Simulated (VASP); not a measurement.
# SiC (F-43m) in VASP: further runs

Runs on SiC. Level: r2SCAN. Tasks: relaxation of cell and atoms, single point.

All numbers are computed with VASP 6.6.1; they aren't measurements. Logs are shortened: lines on timing, memory, paths and dates and some standing lists are left out, and cuts for length are marked.

## (1) The cell of the first run

It takes space group F-43m (No. 216, cubic). Conventional cell: a = 4.356 Å, b = 4.356 Å, c = 4.356 Å, α = 90.00°, β = 90.00°, γ = 90.00°. C (site symmetry -43m) has 4 Si at 1.89 Å within 2.5 Å. Within 2.5 Å of Si (site symmetry -43m) lie 4 C at 1.89 Å.

## (2) Relaxation of cell and atoms, r2SCAN

POSCAR reads:

```
SiC
1.0
    0.0000000000      2.1781086303      2.1781086303
    2.1781086303      0.0000000000      2.1781086303
    2.1781086303      2.1781086303      0.0000000000
C Si
1 1
Direct
    0.7500000000      0.7500000000      0.7500000000
    0.5000000000      0.5000000000      0.5000000000
```

INCAR.step1 reads:

```
PREC = Accurate
ENCUT = 660
ISMEAR = 0
SIGMA = 0.02
LREAL = False
LASPH = True
NELM = 120
GGA = PE
ALGO = Normal
EDIFF = 1E-5
LWAVE = True
LCHARG = False
GGA_COMPAT = False
IBRION = 2
ISIF = 3
EDIFFG = -0.005
NELMIN = 4
NSW = 100
```

INCAR.step2 reads:

```
PREC = Accurate
ENCUT = 660
EDIFF = 1E-7
ISMEAR = 0
SIGMA = 0.02
LREAL = False
LASPH = True
NELM = 120
ALGO = Normal
ISIF = 3
LWAVE = False
LCHARG = False
METAGGA = R2SCAN
LMIXTAU = True
IBRION = 2
NSW = 100
EDIFFG = -0.002
ISTART = 1
GGA_COMPAT = False
NELMIN = 4
```

KPOINTS reads:

```
regular mesh
0
Gamma
  10 10 10
```

Potentials or basis: VASP PAW PBE potentials, release 64 (C, Si).

Command:

```
$ cat potpaw_PBE.64/C/POTCAR potpaw_PBE.64/Si/POTCAR > POTCAR
$ cp INCAR.step1 INCAR
$ mpirun -np 1 vasp_std > vasp.out
$ cp INCAR.step2 INCAR
$ mpirun -np 1 vasp_std > vasp.out
```

OUTCAR:

```text
PREC = Accurate
   ENCUT = 660
   EDIFF = 1E-7
   ISMEAR = 0
   LREAL = False
   LASPH = True
   NELM = 120
   ISIF = 3
   METAGGA = R2SCAN
   IBRION = 2
   NSW = 100
   EDIFFG = -0.002
   ISTART = 1
   NELMIN = 4

 ion  position               nearest neighbor table
   1  0.750  0.750  0.750-   2 1.89   2 1.89   2 1.89   2 1.89
   2  0.500  0.500  0.500-   1 1.89   1 1.89   1 1.89   1 1.89

  LATTYP: Found a face centered cubic cell.
 ALAT       =     4.3562172606

  Lattice vectors:

 A1 = (   0.0000000000,   2.1781086303,   2.1781086303)
 A2 = (   2.1781086303,   0.0000000000,   2.1781086303)
 A3 = (   2.1781086303,   2.1781086303,   0.0000000000)

Analysis of symmetry for initial positions (statically):
=====================================================================
 Subroutine PRICEL returns:
 Original cell was already a primitive cell.

 Routine SETGRP: Setting up the symmetry group for a
 face centered cubic supercell.

 Subroutine GETGRP returns: Found 24 space group operations
 (whereof 24 operations were pure point group operations)
 out of a pool of 48 trial point group operations.

The static configuration has the point symmetry T_d .

Analysis of symmetry for dynamics (positions and initial velocities):
=====================================================================
 Subroutine PRICEL returns:
 Original cell was already a primitive cell.

 Routine SETGRP: Setting up the symmetry group for a
 face centered cubic supercell.

 Subroutine GETGRP returns: Found 24 space group operations
 (whereof 24 operations were pure point group operations)
 out of a pool of 48 trial point group operations.

The dynamic configuration has the point symmetry T_d .

 Subroutine INISYM returns: Found 24 space group operations
 (whereof 24 operations are pure point group operations),
 and found     1 'primitive' translations

----------------------------------------------------------------------------------------

                                     Primitive cell

  volume of cell :      20.6666

  direct lattice vectors                    reciprocal lattice vectors
     0.000000000  2.178108630  2.178108630    -0.229556962  0.229556962  0.229556962
     2.178108630  0.000000000  2.178108630     0.229556962 -0.229556962  0.229556962
     2.178108630  2.178108630  0.000000000     0.229556962  0.229556962 -0.229556962

  length of vectors
     3.080310765  3.080310765  3.080310765     0.397604321  0.397604321  0.397604321

  position of ions in fractional coordinates (direct lattice)
     0.750000000  0.750000000  0.750000000
     0.500000000  0.500000000  0.500000000

  ion indices of the primitive-cell ions
   primitive index   ion index
                 1           1
                 2           2

----------------------------------------------------------------------------------------

 KPOINTS: regular mesh

Automatic generation of k-mesh.
 Grid dimensions read from file:
 generate k-points for:   10   10   10

 Generating k-lattice:

  Cartesian coordinates                     Fractional coordinates (reciprocal lattice)
    -0.022955696  0.022955696  0.022955696     0.100000000  0.000000000  0.000000000
     0.022955696 -0.022955696  0.022955696     0.000000000  0.100000000  0.000000000
     0.022955696  0.022955696 -0.022955696     0.000000000  0.000000000  0.100000000

  Length of vectors
     0.039760432  0.039760432  0.039760432

  Shift w.r.t. Gamma in fractional coordinates (k-lattice)
     0.000000000  0.000000000  0.000000000

 Subroutine IBZKPT returns following result:
 ===========================================

 Found     47 irreducible k-points:

 Following reciprocal coordinates:
            Coordinates               Weight
  0.000000  0.000000  0.000000      1.000000
  0.100000  0.000000  0.000000      8.000000
  0.200000  0.000000  0.000000      8.000000
  0.300000  0.000000  0.000000      8.000000
  0.400000  0.000000  0.000000      8.000000
  0.500000  0.000000  0.000000      4.000000
[... 16 lines left out ...]
  0.300000  0.300000  0.000000      6.000000
  0.400000  0.300000  0.000000     24.000000
 [... further k-points ...]
   k-points           NKPTS =     47   k-points in BZ     NKDIM =     47   number of bands    NBANDS=      8
   number of dos      NEDOS =    301   number of ions     NIONS =      2
   total plane-waves  NPLWV =  21952
   dimension x,y,z NGX =    28 NGY =   28 NGZ =   28
   dimension x,y,z NGXF=    56 NGYF=   56 NGZF=   56
   ions per type =               1   1
   NGX,Y,Z   is equivalent  to a cutoff of  15.11, 15.11, 15.11 a.u.
   NGXF,Y,Z  is equivalent  to a cutoff of  30.22, 30.22, 30.22 a.u.
 SYSTEM =  unknown system
   PREC   = accura    normal or accurate (medium, high low for compatibility)
   ISTART =      1    job   : 0-new  1-cont  2-samecut
   ICHARG =      0    charge: 1-file 2-atom 10-const
   ISPIN  =      1    spin polarized calculation?
   LNONCOLLINEAR =      F non collinear calculations
   LSORBIT =      F    spin-orbit coupling
   LASPH  =      T    aspherical Exc in radial PAW
   ENCUT  =  660.0 eV  48.51 Ry    6.96 a.u.   6.45  6.45  6.45*2*pi/ulx,y,z
   NELM   =    120;   NELMIN=  4; NELMDL=  0     # of ELM steps
   EDIFF  = 0.1E-06   stopping-criterion for ELM
   LREAL  =      F    real-space projection
   EDIFFG = -.2E-02   stopping-criterion for IOM
   NSW    =    100    number of steps for IOM
   IBRION =      2    ionic relax: 0-MD 1-quasi-New 2-CG
   NFREE  =      1    steps in history (QN), initial steepest desc. (CG)
   ISIF   =      3    stress and relaxation
   ISYM   =      2    0-nonsym 1-usesym 2-fastsym
   POTIM  = 0.5000    time-step for ionic-motion
   TEBEG  =    0.0;   TEEND  =   0.0 temperature during run
   PSTRESS=    0.0 pullay stress
   NELECT =       8.0000    total number of electrons
   NUPDOWN=      -1.0000    fix difference up-down
   EMIN   =  10.00;   EMAX   =-10.00  energy-range for DOS
   EFERMI =   0.00;   METHOD = LEGACY
   ISMEAR =     0;   SIGMA  =   0.02  broadening in eV -4-tet -1-fermi 0-gaus
   EFERMI_NEDOS =   21; number of points for ismear=-14 and -15
   IALGO  =     38    algorithm
   IMIX   =      4    mixing-type and parameters
     AMIX     =   0.40;   BMIX     =  1.00
     AMIX_MAG =   1.60;   BMIX_MAG =  1.00
  volume/ion in A,a.u.               =      10.33        69.73
  Fermi-wavevector in a.u.,A,eV,Ry     =   1.193114  2.254659 19.368181  1.423521
  Thomas-Fermi vector in A             =   2.329136
   LORBIT       =      0    0 simple, 1 ext, 2 COOP (PROOUT), +10 PAW based schemes
   METAGGA = R2SCAN    functional components
   LHFCALC =     F    Hartree Fock is set to
   AEXX    =    0.0000 exact exchange contribution
   IVDW    =     0    specifies the selected vdW correction
   LEPSILON=     F    determine dielectric tensor
   LRPA    =     F    only Hartree local field effects (RPA)
 conjugate gradient relaxation of ions
 non-spin polarized calculation
 Gauss-broadening in eV      SIGMA  =   0.02
  energy-cutoff  :      660.00
  volume of cell :       20.67
 maximum number of plane-waves:       821
 NGX is ok and might be reduce to    28

--------------------------------------- Ionic step        1  -------------------------------------------

 number of electron       8.0000000 magnetization

 Free energy of the ion-electron system (eV)
  ---------------------------------------------------
  ext. energy  EPLUGINS =         0.00000000
  ---------------------------------------------------
  free energy    TOTEN  =       -19.33151472 eV

  energy without entropy =      -19.33151472  energy(sigma->0) =      -19.33151472

------------------------ aborting loop because EDIFF is reached ----------------------------------------

  FORCE on cell =-STRESS in cart. coord.  units (eV):
  Direction    XX          YY          ZZ          XY          YZ          ZX
  --------------------------------------------------------------------------------------
  -------------------------------------------------------------------------------------
  Total       -0.0496940     -0.0496940     -0.0496940     -0.0000000     -0.0000000      0.0000000
  in kB       -3.8525280     -3.8525280     -3.8525280     -0.0000000     -0.0000000      0.0000000
  external PRESSURE =      -3.8525280 kB  Pullay stress =       0.0000000 kB

 VOLUME and BASIS-vectors are now :
 -----------------------------------------------------------------------------
  energy-cutoff  :      660.00
  volume of cell :       20.67
      direct lattice vectors                 reciprocal lattice vectors
     0.000000000  2.178108630  2.178108630    -0.229556962  0.229556962  0.229556962
     2.178108630  0.000000000  2.178108630     0.229556962 -0.229556962  0.229556962
     2.178108630  2.178108630  0.000000000     0.229556962  0.229556962 -0.229556962
[... 37 lines left out ...]
 POSITION                                       TOTAL-FORCE (eV/Angst)
 -----------------------------------------------------------------------------------
      3.26325      3.26325      3.26325        -0.000000     -0.000000      0.000000
      2.17550      2.17550      2.17550         0.000000      0.000000     -0.000000
 -----------------------------------------------------------------------------------
    total drift:                               -0.000000     -0.000000     -0.000000

  FREE ENERGIE OF THE ION-ELECTRON SYSTEM (eV)
  ---------------------------------------------------
  free  energy   TOTEN  =       -19.3315048260 eV

  energy  without entropy=      -19.3315048260  energy(sigma->0) =      -19.33150483

--------------------------------------- Ionic step        3  -------------------------------------------

 number of electron       8.0000000 magnetization

 Free energy of the ion-electron system (eV)
  ---------------------------------------------------
  ext. energy  EPLUGINS =         0.00000000
  ---------------------------------------------------
  free energy    TOTEN  =       -19.33155726 eV

  energy without entropy =      -19.33155726  energy(sigma->0) =      -19.33155726

 E-fermi :   8.1929     XC(G=0): -11.9473

 val. band max:        8.0129994531   @ k =   0.0000   0.0000   0.0000
 cond. band min:       9.7380623450   @ k =   0.5000   0.5000   0.0000
 fundamental gap:      1.7250628918
 Fermi energy:         8.1928582965

 k-point     1 :       0.0000    0.0000    0.0000
  band No.  band energies     occupation
      1      -8.1885      2.00000
      2       8.0130      2.00000
      3       8.0130      2.00000
      4       8.0130      2.00000
      5      14.8849      0.00000
      6      15.8863      0.00000
      7      15.8863      0.00000
      8      15.8863      0.00000

 k-point     2 :       0.1000    0.0000    0.0000
  band No.  band energies     occupation
      1      -7.9857      2.00000
      2       6.9643      2.00000
      3       7.8732      2.00000
      4       7.8732      2.00000
      5      15.1335      0.00000
      6      16.1455      0.00000
      7      16.1455      0.00000
      8      16.2343      0.00000
[... 221 lines left out ...]
 k-point    23 :       0.3000    0.3000    0.0000
  band No.  band energies     occupation
      1      -5.8365      2.00000
      2       3.4445      2.00000
      3       5.5391      2.00000
      4       5.5391      2.00000
      5      11.6377      0.00000
      6      14.1732      0.00000
      7      20.4318      0.00000
      8      20.4318      0.00000

 k-point    24 :       0.4000    0.3000    0.0000
  band No.  band energies     occupation
      1      -4.9466      2.00000
      2       2.1748      2.00000
      3       4.7365      2.00000
      4       5.2631      2.00000
      5      11.3150      0.00000
      6      14.1893      0.00000
      7      20.5461      0.00000
      8      20.8468      0.00000

 [... further k-points ...]

------------------------ aborting loop because EDIFF is reached ----------------------------------------

  FORCE on cell =-STRESS in cart. coord.  units (eV):
  Direction    XX          YY          ZZ          XY          YZ          ZX
  --------------------------------------------------------------------------------------
  -------------------------------------------------------------------------------------
  Total        0.0003096      0.0003096      0.0003096     -0.0000000     -0.0000000      0.0000000
  in kB        0.0240431      0.0240431      0.0240431     -0.0000000     -0.0000000      0.0000000
  external PRESSURE =       0.0240431 kB  Pullay stress =       0.0000000 kB

 VOLUME and BASIS-vectors are now :
 -----------------------------------------------------------------------------
  energy-cutoff  :      660.00
  volume of cell :       20.63
      direct lattice vectors                 reciprocal lattice vectors
     0.000000000  2.176867010  2.176867010    -0.229687894  0.229687894  0.229687894
     2.176867010  0.000000000  2.176867010     0.229687894 -0.229687894  0.229687894
     2.176867010  2.176867010  0.000000000     0.229687894  0.229687894 -0.229687894

 POSITION                                       TOTAL-FORCE (eV/Angst)
 -----------------------------------------------------------------------------------
      3.26530      3.26530      3.26530         0.000000      0.000000      0.000000
      2.17687      2.17687      2.17687        -0.000000     -0.000000     -0.000000
 -----------------------------------------------------------------------------------
    total drift:                               -0.000000     -0.000000     -0.000000

  FREE ENERGIE OF THE ION-ELECTRON SYSTEM (eV)
  ---------------------------------------------------
  free  energy   TOTEN  =       -19.3315572640 eV

  energy  without entropy=      -19.3315572640  energy(sigma->0) =      -19.33155726

 reached required accuracy - stopping structural energy minimisation
```

Wall time 2.4 min (1 thread of Intel Xeon 8481C, shared host); peak memory 0.17 GiB.

What came out:

```
Free energy                           : -19.3316 eV
Relaxed volume                        : 10.32 Å³/atom
Relaxed cell                          : a = 3.079 Å, b = 3.079 Å, c = 3.079 Å, α = 60.00°, β = 60.00°, γ = 60.00°
Space group after relaxing (to 0.1 Å) : F-43m (No. 216)
Energy gained by relaxing             : 0.0 meV/atom
Ionic steps                           : 3
Pressure after relaxing               : 0.0 GPa
Band gap on the k mesh                : 1.73 eV (least direct gap 5.06 eV)
```

Final structure:
```cif
data_structure
_symmetry_space_group_name_H-M 'P 1'
_symmetry_Int_Tables_number 1
_cell_length_a 3.0786
_cell_length_b 3.0786
_cell_length_c 3.0786
_cell_angle_alpha 60.000
_cell_angle_beta 60.000
_cell_angle_gamma 60.000
_cell_volume 20.63
loop_
_atom_site_label
_atom_site_type_symbol
_atom_site_fract_x
_atom_site_fract_y
_atom_site_fract_z
_atom_site_occupancy
C1 C 0.75000 0.75000 0.75000 1
Si1 Si 0.50000 0.50000 0.50000 1
```

Levels at points of the mesh, in eV from the valence-band top:
| k point | band 2 | band 3 | band 4 | band 5 | band 6 | band 7 |
| --- | --- | --- | --- | --- | --- | --- |
| (0.00, 0.00, 0.00) | 0.00 | 0.00 | 0.00 | 6.87 | 7.87 | 7.87 |
| (0.50, 0.00, 0.00) | -8.83 | -1.11 | -1.11 | 6.02 | 7.77 | 7.77 |
| (0.50, 0.50, 0.00) | -8.06 | -3.34 | -3.34 | 1.73 | 4.84 | 15.17 |

Caveat: the PAW data sets were made with another functional, which shifts forces and pressure a little.

[end of part 1 of 2]
